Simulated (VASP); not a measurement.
# FePt (Pm-3m) in VASP: single point with PBE

Aim: the single point of FePt with PBE.

Everything below comes from runs of VASP 6.6.1. Logs are shortened: lines on timing, memory, paths and dates and some standing lists are left out, and cuts for length are marked.

### 1 The cell of the first run

The structure is cubic, space group Pm-3m (No. 221). The conventional cell has a = 3.059 Å, b = 3.059 Å, c = 3.059 Å, α = 90.00°, β = 90.00°, γ = 90.00°. Within 3.5 Å of Fe (site symmetry m-3m) lie 8 Pt at 2.65 Å and 6 Fe at 3.06 Å. Within 3.5 Å of Pt (site symmetry m-3m) lie 8 Fe at 2.65 Å and 6 Pt at 3.06 Å.

### 2 Single point, PBE, collinear spin, ferromagnetic start

INCAR

```
ALGO     = Normal         # electronic algorithm
EDIFF    = 1E-7           # SCF threshold, eV
ENCUT    = 520            # plane-wave cutoff, eV
GGA      = PE             # functional
ISIF     = 2              # what is computed and relaxed
ISMEAR   = 0              # smearing method
ISPIN    = 2              # spin polarisation
LASPH    = True           # aspherical terms in the spheres
LCHARG   = False          # write CHGCAR
LMAXMIX  = 4              # l up to which the mixer works
LORBIT   = 11             # projections on sites
LREAL    = False          # projectors in reciprocal space
LWAVE    = False          # write WAVECAR
MAGMOM   = 3.43 0.43      # initial moments
NBANDS   = 20             # bands
NELM     = 150            # most SCF steps
PREC     = Accurate       # precision mode
SIGMA    = 0.1            # smearing width, eV
```

KPOINTS

```
k-points
0
Gamma
  18 18 18
```

POSCAR

```
FePt
1.0
    3.0588332647      0.0000000000      0.0000000000
    0.0000000000      3.0588332647      0.0000000000
    0.0000000000      0.0000000000      3.0588332647
Fe Pt
1 1
Direct
    0.0000000000      0.0000000000      0.0000000000
    0.5000000000      0.5000000000      0.5000000000
```

Potentials or basis: VASP PAW PBE potentials, release 64 (Fe, Pt).

On the command line:

```bash
> cat potpaw_PBE.64/Fe/POTCAR potpaw_PBE.64/Pt/POTCAR > POTCAR
> mpirun -np 1 vasp_std > vasp.out
```

OUTCAR:

```text
EDIFF = 1E-7
   ENCUT = 520
   GGA = PE
   ISIF = 2
   ISMEAR = 0
   ISPIN = 2
   LASPH = True
   LORBIT = 11
   LREAL = False
   NELM = 150
   PREC = Accurate

 ion  position               nearest neighbor table
   1  0.000  0.000  0.000-   2 2.65   2 2.65   2 2.65   2 2.65   2 2.65   2 2.65   2 2.65   2 2.65

   2  0.500  0.500  0.500-   1 2.65   1 2.65   1 2.65   1 2.65   1 2.65   1 2.65   1 2.65   1 2.65

  LATTYP: Found a simple cubic cell.
 ALAT       =     3.0588332647

  Lattice vectors:

 A1 = (   3.0588332647,   0.0000000000,   0.0000000000)
 A2 = (   0.0000000000,   3.0588332647,   0.0000000000)
 A3 = (   0.0000000000,   0.0000000000,   3.0588332647)

Analysis of symmetry for initial positions (statically):
=====================================================================
 Subroutine PRICEL returns:
 Original cell was already a primitive cell.

 Routine SETGRP: Setting up the symmetry group for a
 simple cubic supercell.

 Subroutine GETGRP returns: Found 48 space group operations
 (whereof 48 operations were pure point group operations)
 out of a pool of 48 trial point group operations.

The static configuration has the point symmetry O_h .

Analysis of symmetry for dynamics (positions and initial velocities):
=====================================================================
 Subroutine PRICEL returns:
 Original cell was already a primitive cell.

 Routine SETGRP: Setting up the symmetry group for a
 simple cubic supercell.

 Subroutine GETGRP returns: Found 48 space group operations
 (whereof 48 operations were pure point group operations)
 out of a pool of 48 trial point group operations.

The dynamic configuration has the point symmetry O_h .

Analysis of structural, dynamic, and magnetic symmetry:
=====================================================================
 Subroutine PRICEL returns:
 Original cell was already a primitive cell.

 Routine SETGRP: Setting up the symmetry group for a
 simple cubic supercell.

 Subroutine GETGRP returns: Found 48 space group operations
 (whereof 48 operations were pure point group operations)
 out of a pool of 48 trial point group operations.

The overall configuration has the point symmetry O_h .

 Subroutine INISYM returns: Found 48 space group operations
 (whereof 48 operations are pure point group operations),
 and found     1 'primitive' translations

----------------------------------------------------------------------------------------

                                     Primitive cell

  volume of cell :      28.6199

  direct lattice vectors                    reciprocal lattice vectors
     3.058833265  0.000000000  0.000000000     0.326922036  0.000000000  0.000000000
     0.000000000  3.058833265  0.000000000     0.000000000  0.326922036  0.000000000
     0.000000000  0.000000000  3.058833265     0.000000000  0.000000000  0.326922036

  length of vectors
     3.058833265  3.058833265  3.058833265     0.326922036  0.326922036  0.326922036

  position of ions in fractional coordinates (direct lattice)
     0.000000000  0.000000000  0.000000000
     0.500000000  0.500000000  0.500000000

  ion indices of the primitive-cell ions
   primitive index   ion index
                 1           1
                 2           2

----------------------------------------------------------------------------------------

 KPOINTS: k-points

Automatic generation of k-mesh.
 Grid dimensions read from file:
 generate k-points for:   18   18   18

 Generating k-lattice:

  Cartesian coordinates                     Fractional coordinates (reciprocal lattice)
     0.018162335  0.000000000  0.000000000     0.055555556  0.000000000  0.000000000
     0.000000000  0.018162335  0.000000000     0.000000000  0.055555556  0.000000000
     0.000000000  0.000000000  0.018162335     0.000000000  0.000000000  0.055555556

  Length of vectors
     0.018162335  0.018162335  0.018162335

  Shift w.r.t. Gamma in fractional coordinates (k-lattice)
     0.000000000  0.000000000  0.000000000

 Subroutine IBZKPT returns following result:
 ===========================================

 Found    220 irreducible k-points:

 Following reciprocal coordinates:
            Coordinates               Weight
  0.000000  0.000000  0.000000      1.000000
  0.055556  0.000000  0.000000      6.000000
  0.111111  0.000000  0.000000      6.000000
  0.166667  0.000000  0.000000      6.000000
  0.222222  0.000000  0.000000      6.000000
  0.277778  0.000000  0.000000      6.000000
[... 16 lines left out ...]
  0.277778  0.111111  0.000000     24.000000
  0.333333  0.111111  0.000000     24.000000
 [... further k-points ...]
   k-points           NKPTS =    220   k-points in BZ     NKDIM =    220   number of bands    NBANDS=     20
   number of dos      NEDOS =    301   number of ions     NIONS =      2
   total plane-waves  NPLWV =  13824
   dimension x,y,z NGX =    24 NGY =   24 NGZ =   24
   dimension x,y,z NGXF=    48 NGYF=   48 NGZF=   48
   ions per type =               1   1
   NGX,Y,Z   is equivalent  to a cutoff of  13.04, 13.04, 13.04 a.u.
   NGXF,Y,Z  is equivalent  to a cutoff of  26.09, 26.09, 26.09 a.u.
 SYSTEM =  unknown system
   PREC   = accura    normal or accurate (medium, high low for compatibility)
   ISTART =      0    job   : 0-new  1-cont  2-samecut
   ICHARG =      2    charge: 1-file 2-atom 10-const
   ISPIN  =      2    spin polarized calculation?
   LNONCOLLINEAR =      F non collinear calculations
   LSORBIT =      F    spin-orbit coupling
   LASPH  =      T    aspherical Exc in radial PAW
   ENCUT  =  520.0 eV  38.22 Ry    6.18 a.u.   5.69  5.69  5.69*2*pi/ulx,y,z
   NELM   =    150;   NELMIN=  2; NELMDL= -5     # of ELM steps
   EDIFF  = 0.1E-06   stopping-criterion for ELM
   LREAL  =      F    real-space projection
   EDIFFG = 0.1E-05   stopping-criterion for IOM
   NSW    =      0    number of steps for IOM
   IBRION =     -1    ionic relax: 0-MD 1-quasi-New 2-CG
   NFREE  =      0    steps in history (QN), initial steepest desc. (CG)
   ISIF   =      2    stress and relaxation
   ISYM   =      2    0-nonsym 1-usesym 2-fastsym
   POTIM  = 0.5000    time-step for ionic-motion
   TEBEG  =    0.0;   TEEND  =   0.0 temperature during run
   PSTRESS=    0.0 pullay stress
   NELECT =      18.0000    total number of electrons
   NUPDOWN=      -1.0000    fix difference up-down
   EMIN   =  10.00;   EMAX   =-10.00  energy-range for DOS
   EFERMI =   0.00;   METHOD = LEGACY
   ISMEAR =     0;   SIGMA  =   0.10  broadening in eV -4-tet -1-fermi 0-gaus
   EFERMI_NEDOS =   21; number of points for ismear=-14 and -15
   IALGO  =     38    algorithm
   IMIX   =      4    mixing-type and parameters
     AMIX     =   0.40;   BMIX     =  1.00
     AMIX_MAG =   1.60;   BMIX_MAG =  1.00
  volume/ion in A,a.u.               =      14.31        96.57
  Fermi-wavevector in a.u.,A,eV,Ry     =   1.402630  2.650587 26.767715  1.967372
  Thomas-Fermi vector in A             =   2.525373
   LORBIT       =     11    0 simple, 1 ext, 2 COOP (PROOUT), +10 PAW based schemes
   GGA     = PE    functional components
   LHFCALC =     F    Hartree Fock is set to
   AEXX    =    0.0000 exact exchange contribution
   IVDW    =     0    specifies the selected vdW correction
   LEPSILON=     F    determine dielectric tensor
   LRPA    =     F    only Hartree local field effects (RPA)
 spin polarized calculation
 Gauss-broadening in eV      SIGMA  =   0.10
  energy-cutoff  :      520.00
  volume of cell :       28.62
 maximum number of plane-waves:       804
 NGX is ok and might be reduce to    24

 number of electron      17.9999993 magnetization       3.4243926

 Free energy of the ion-electron system (eV)
  ---------------------------------------------------
  ext. energy  EPLUGINS =         0.00000000
  ---------------------------------------------------
  free energy    TOTEN  =       -14.47136267 eV

  energy without entropy =      -14.45724132  energy(sigma->0) =      -14.46430199

 E-fermi :   8.4166     XC(G=0): -12.8429

 val. band max:        8.4163121738   @ k =   0.1667   0.1667   0.0556
 cond. band min:       8.4174407939   @ k =   0.3889   0.1667   0.1111
 fundamental gap:      0.0011286201
 Fermi energy:         8.4166418325

 spin component 1

 k-point     1 :       0.0000    0.0000    0.0000
  band No.  band energies     occupation
      1      -1.0787      1.00000
      2       2.3323      1.00000
      3       2.3323      1.00000
      4       4.8912      1.00000
      5       4.8912      1.00000
      6       4.8912      1.00000
[... 12 lines left out ...]
     19      27.5308      0.00000
     20      27.5308      0.00000
[... 507 lines left out ...]
 k-point    24 :       0.3333    0.1111    0.0000
  band No.  band energies     occupation
      1       1.0252      1.00000
      2       3.1733      1.00000
      3       3.3990      1.00000
      4       4.6388      1.00000
      5       4.7660      1.00000
      6       5.6105      1.00000
[... 12 lines left out ...]
     19      27.5372      0.00000
     20      29.4728      0.00000

 [... further k-points ...]

 spin component 2

 k-point     1 :       0.0000    0.0000    0.0000
  band No.  band energies     occupation
      1      -0.8653      1.00000
      2       3.0321      1.00000
      3       3.0322      1.00000
      4       5.9540      1.00000
      5       5.9542      1.00000
      6       5.9542      1.00000
[... 12 lines left out ...]
     19      27.4882      0.00000
     20      27.4882      0.00000
[... 507 lines left out ...]
 k-point    24 :       0.3333    0.1111    0.0000
  band No.  band energies     occupation
      1       1.2337      1.00000
      2       3.7746      1.00000
      3       4.0603      1.00000
      4       5.4226      1.00000
      5       5.4489      1.00000
      6       6.2685      1.00000
[... 12 lines left out ...]
     19      27.7709      0.00000
     20      29.7536      0.00000

 [... further k-points ...]

------------------------ aborting loop because EDIFF is reached ----------------------------------------

  FORCE on cell =-STRESS in cart. coord.  units (eV):
  Direction    XX          YY          ZZ          XY          YZ          ZX
  --------------------------------------------------------------------------------------
  -------------------------------------------------------------------------------------
  Total       -0.0931675     -0.0931675     -0.0931675     -0.0000000     -0.0000000      0.0000000
  in kB       -5.2156425     -5.2156425     -5.2156425     -0.0000000     -0.0000000      0.0000000
  external PRESSURE =      -5.2156425 kB  Pullay stress =       0.0000000 kB

 VOLUME and BASIS-vectors are now :
 -----------------------------------------------------------------------------
  energy-cutoff  :      520.00
  volume of cell :       28.62
      direct lattice vectors                 reciprocal lattice vectors
     3.058833265  0.000000000  0.000000000     0.326922036  0.000000000  0.000000000
     0.000000000  3.058833265  0.000000000     0.000000000  0.326922036  0.000000000
     0.000000000  0.000000000  3.058833265     0.000000000  0.000000000  0.326922036

 POSITION                                       TOTAL-FORCE (eV/Angst)
 -----------------------------------------------------------------------------------
      0.00000      0.00000      0.00000         0.000000      0.000000      0.000000
      1.52942      1.52942      1.52942         0.000000      0.000000      0.000000
 -----------------------------------------------------------------------------------
    total drift:                                0.000000     -0.000000     -0.000000

  FREE ENERGIE OF THE ION-ELECTRON SYSTEM (eV)
  ---------------------------------------------------
  free  energy   TOTEN  =       -14.4713626657 eV

  energy  without entropy=      -14.4572413184  energy(sigma->0) =      -14.46430199

 total charge

# of ion       s       p       d       tot
------------------------------------------
    1        0.410   0.440   6.096   6.946
    2        0.681   0.576   8.064   9.321
--------------------------------------------------
tot          1.091   1.016  14.161  16.267

 magnetization (x)

# of ion       s       p       d       tot
------------------------------------------
    1        0.018   0.009   3.003   3.030
    2       -0.037  -0.040   0.416   0.339
--------------------------------------------------
tot         -0.019  -0.031   3.419   3.369
```

Run time: 2 min. Hardware: 1 thread of AMD EPYC 7R13, shared host; peak memory 0.31 GiB.

Results:

* Free energy: -14.4714 eV
* Pressure: -0.5 GPa
* Net moment: 3.42 μB per cell
* Site moments: Fe +3.03; Pt +0.34 μB
* Valence electrons inside the program's atomic spheres: Fe 6.95; Pt 9.32

Caveat: spin-orbit coupling is left out, which moves the levels of the heavy elements.
